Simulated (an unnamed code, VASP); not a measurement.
**Two plane-wave programs on CaF2**

The input INCAR:

```
PREC = Accurate
ENCUT = 600
EDIFF = 1E-6
ISMEAR = 0
SIGMA = 0.05
LREAL = F
LASPH = T
NELM = 120
ALGO = Normal
ISIF = 2
LWAVE = F
LCHARG = F
GGA = PE
NBANDS = 19
GGA_COMPAT = F
```

KPOINTS

```
Automatic mesh
0
Gamma
  8 8 8
```

File POSCAR:

```
CaF2
1.0
    0.0000000000      2.9497500000      2.7312500000
    2.9497500000      0.0000000000      2.7312500000
    2.9497500000      2.9497500000      0.0000000000
Ca F
1 2
Direct
    0.0000000000      0.0000000000      0.0000000000
    0.2500000000      0.2500000000      0.2500000000
    0.7500000000      0.7500000000      0.7500000000
```

Input for the unnamed code:

```yaml
crystal:
  lattice:
    - [0.0, 2.94975, 2.73125]
    - [2.94975, 0.0, 2.73125]
    - [2.94975, 2.94975, 0.0]
  atoms:
    - { symbol: Ca, position: [0.0, 0.0, 0.0] }
    - { symbol: F, position: [0.25, 0.25, 0.25] }
    - { symbol: F, position: [0.75, 0.75, 0.75] }
basis:
  ecutwfc: 420
kpoints:
  mp_grid: { grid: [8, 8, 8] }
hamiltonian:
  xc: pbe
scf:
  occupations: { method: gaussian, width: 0.05 }
output:
  forces: true
  stress: true
  eigenvalues: true
```

Change from the starting cell: strain +0.080 along x and y, +0.000 along z, atoms carried along.

Alike in both runs: task single point; functional PBE; k mesh 8 × 8 × 8; occupations gaussian, width 0.05 eV; no spin polarisation.

```csv
,VASP,unnamed code
version,VASP 6.6.1,unnamed code
potentials or method,"VASP PAW PBE potentials, release 64 (Ca_sv, F), cutoff 600 eV","scalar-relativistic, plane waves, PAW"
valence electrons in the cell,24,24
```

|  | VASP | unnamed code | unnamed code less VASP |
| --- | --- | --- | --- |
| gap on the k mesh at the Fermi level (eV) | 6.07 | 6.08 | +0.015 |
| least direct gap on the mesh (eV) | 6.23 | 6.25 | +0.016 |
| pressure (GPa) | -7.4 | -7.4 | +0.01 |
| traceless stress, the component that is largest in VASP (GPa) | 5.03 | 5.07 | +0.035 |

Time and hardware:

|  | unnamed code | VASP |
| --- | --- | --- |
| wall time | 3.7 s | not given |
| run on | 1 thread | 1 core |
| processor | not recorded | Intel Xeon 6455B |
| launch command | `dft run input.yaml --threads 1 --pin off --max-ram 1228MiB --backend cpu --events-out ev --progress --plain --runs-dir out` | `mpirun -np 1 vasp_std > vasp.out` |

Each time is that of a single run on a shared host, so it is rough. A run may also have computed things that aren't shown. The unnamed code was a development build.
